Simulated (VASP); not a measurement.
Write the native input for VASP 6.6.1 that does the following.

| Property | Result |
| --- | --- |
| Task | relaxation of cell and atoms |
| Functional | PBEsol |
| Potentials or basis | VASP PAW PBE potentials, release 64 (Ge_d) |
| Cutoff | 600 eV |
| k mesh | 20 × 20 × 11 |
| Occupations | fermi-dirac, width 0.1 eV |
| Spin | no spin polarisation |
| Target pressure | 470 GPa |
| Dipole correction | no |
| Further INCAR settings | ALGO = Normal; EDIFF = 1e-06; IBRION = 2; EDIFFG = -0.005; NSW = 60; ISIF = 3 |

The structure of Ge lies in POSCAR:

```
Ge
1.0
    2.2169536850      0.0000000000      0.0000000000
   -1.1084768425      1.9199382102      0.0000000000
    0.0000000000      0.0000000000      3.5914649696
Ge
2
Direct
    0.3333333333      0.6666666667      0.2500000000
    0.6666666667      0.3333333333      0.7500000000
```

This isn't the form of Ge at room conditions, which is diamond.

One way to write it, as run:

INCAR

```
  PREC = Accurate
  ENCUT = 600
  EDIFF = 1E-6
  ISMEAR = -1
  SIGMA = 0.1
  LREAL = False
  LASPH = True
  NELM = 100
  ALGO = Normal
  ISIF = 3
  LWAVE = False
  LCHARG = False
  GGA = PS
  IBRION = 2
  NSW = 60
  EDIFFG = -0.005
  PSTRESS = 4700.0
```

KPOINTS

```
Automatic mesh
0
Gamma
  20 20 11
```

Potentials or basis: VASP PAW PBE potentials, release 64 (Ge_d).

Command:

```sh
$ cat potpaw_PBE.64/Ge_d/POTCAR > POTCAR
$ mpirun -np 1 vasp_std > vasp.out
```

It gave:

| Quantity | Value |
| --- | --- |
| Relaxed volume | 7.64 Å³/atom |
| Relaxed cell | a = 2.208 Å, b = 2.208 Å, c = 3.617 Å, α = 90.00°, β = 90.00°, γ = 120.00° |
| Space group after relaxing (to 0.1 Å) | P6_3/mmc (No. 194) |
| Energy change on relaxing (the run minimises the enthalpy) | +18.5 meV/atom |
| Ionic steps | 5 |
| Pressure after relaxing | 470.0 GPa |
| Band gap on the k mesh | zero (bands 14 and 15 overlap by 20.20 eV) |

Caveat: the cell is relaxed towards a set pressure, so the run minimises the enthalpy, not the energy; the PAW data sets were made with another functional, which shifts forces and pressure a little.

Wall time 4.8 min on 1 thread of Intel(R) Xeon(R) Platinum 8375C CPU @ 2.90GHz (Ice Lake) (shared host), peak memory 0.2 GiB.
